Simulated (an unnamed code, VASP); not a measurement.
**Two plane-wave programs on ZrO2**

The input POSCAR:

```
ZrO2
1.0
    3.6010285391      0.0000000000      0.0000000000
    0.0000000000      3.6010285391      0.0000000000
    0.0000000000      0.0000000000      5.0703450200
Zr O
2 4
Direct
    0.0000000000      0.0000000000      0.0000000000
    0.5000000000      0.5000000000      0.5000000000
    0.0000000000      0.5000000000      0.2931500525
    0.0000000000      0.5000000000      0.7931500525
    0.5000000000      0.0000000000      0.7068499475
    0.5000000000      0.0000000000      0.2068499475
```

File INCAR.step1:

```
SYSTEM = ZrO2
PREC = Accurate ; ENCUT = 520
EDIFF = 1E-5 ; ISMEAR = 0
SIGMA = 0.01 ; LREAL = .FALSE.
LASPH = .TRUE. ; NELM = 120
ALGO = Normal ; ISIF = 2
LWAVE = .TRUE. ; LCHARG = .FALSE.
GGA = PE ; NBANDS = 33
GGA_COMPAT = .FALSE. ; KPAR = 4
```

INCAR.step2

```
SYSTEM = ZrO2
PREC = Accurate ; ENCUT = 520
EDIFF = 1E-6 ; ISMEAR = 0
SIGMA = 0.01 ; LREAL = .FALSE.
LASPH = .TRUE. ; NELM = 120
ALGO = Normal ; ISIF = 2
LWAVE = .FALSE. ; LCHARG = .FALSE.
GGA = PE ; LHFCALC = .TRUE.
HFSCREEN = 0.2079 ; PRECFOCK = Normal
ISTART = 1 ; NBANDS = 33
GGA_COMPAT = .FALSE. ; KPAR = 4
```

The input KPOINTS:

```
Automatic mesh
0
G
  4 4 4
  0 0 0
```

Input for the unnamed code:

```yaml
crystal:
  lattice:
    - [3.6010285391, 0.0, 0.0]
    - [0.0, 3.6010285391, 0.0]
    - [0.0, 0.0, 5.07034502]
  atoms:
    - { symbol: Zr, position: [0.0, 0.0, 0.0] }
    - { symbol: Zr, position: [0.5, 0.5, 0.5] }
    - { symbol: O, position: [0.0, 0.5, 0.2931500525] }
    - { symbol: O, position: [0.0, 0.5, 0.7931500525] }
    - { symbol: O, position: [0.5, 0.0, 0.7068499475] }
    - { symbol: O, position: [0.5, 0.0, 0.2068499475] }
kpoints:
  mp_grid: { grid: [4, 4, 4] }
  band_path:
    path:
      - [0.0, 0.0, 0.0]
      - [0.0, 0.5, 0.0]
      - [0.5, 0.5, 0.0]
      - [0.0, 0.0, 0.5]
      - [0.0, 0.5, 0.5]
      - [0.5, 0.5, 0.5]
      - [0.197917, 0.197917, 0.0]
    npoints: 1
hamiltonian:
  xc: hse06
scf:
  occupations: { method: fixed }
  n_extra_bands: 5
output:
  forces: true
  stress: true
  eigenvalues: true
```

Change from the starting cell: uniaxial_z strain -3.0%.

Alike in both runs: task single point; functional HSE06; k mesh 4 × 4 × 4; no spin polarisation.

```csv
,VASP,unnamed code
version,VASP 6.6.1,unnamed code
potentials or method,"VASP PAW PBE potentials, release 64 (Zr_sv, O)","plane waves, PAW"
plane-wave cutoff (eV),520,420
occupations,"gaussian, width 0.01 eV",fixed
valence electrons in the cell,48,48
```

|  | VASP | unnamed code | unnamed code less VASP |
| --- | --- | --- | --- |
| gap on the k mesh at the Fermi level (eV) | 5.47 | 5.48 | +0.011 |
| pressure (GPa) | 2.7 | 2.1 | -0.56 |
| traceless stress, the component that is largest in VASP (GPa) | 5.63 | 5.71 | +0.075 |
| rms of the force components (eV/Å) | 0.003 | 0.006 | +0.0030 |

Atom by atom the forces differ by 0.010 eV/Å (rms over components). The unnamed code's warnings: stress exchange threshold loose, stress scf threshold loose.

The k mesh is coarse, so the values compare programs but aren't converged.

Cost of the runs:

|  | unnamed code | VASP |
| --- | --- | --- |
| wall time | 50 s | not given |
| run on | 2 threads | 4 cores (one MPI rank each) |
| processor | AMD EPYC 7R13 (Zen 3) | Intel Xeon Platinum 8488C (Sapphire Rapids) |
| GPUs | 1 NVIDIA H100 GPU | none |
| launch command | not recorded | `mpirun -np 4 vasp_std > vasp.out` |

Each run was timed once on a host shared with other jobs, which can slow it. A run may also have computed things that aren't shown. The unnamed code was a development build. These times show the scale of the cost.
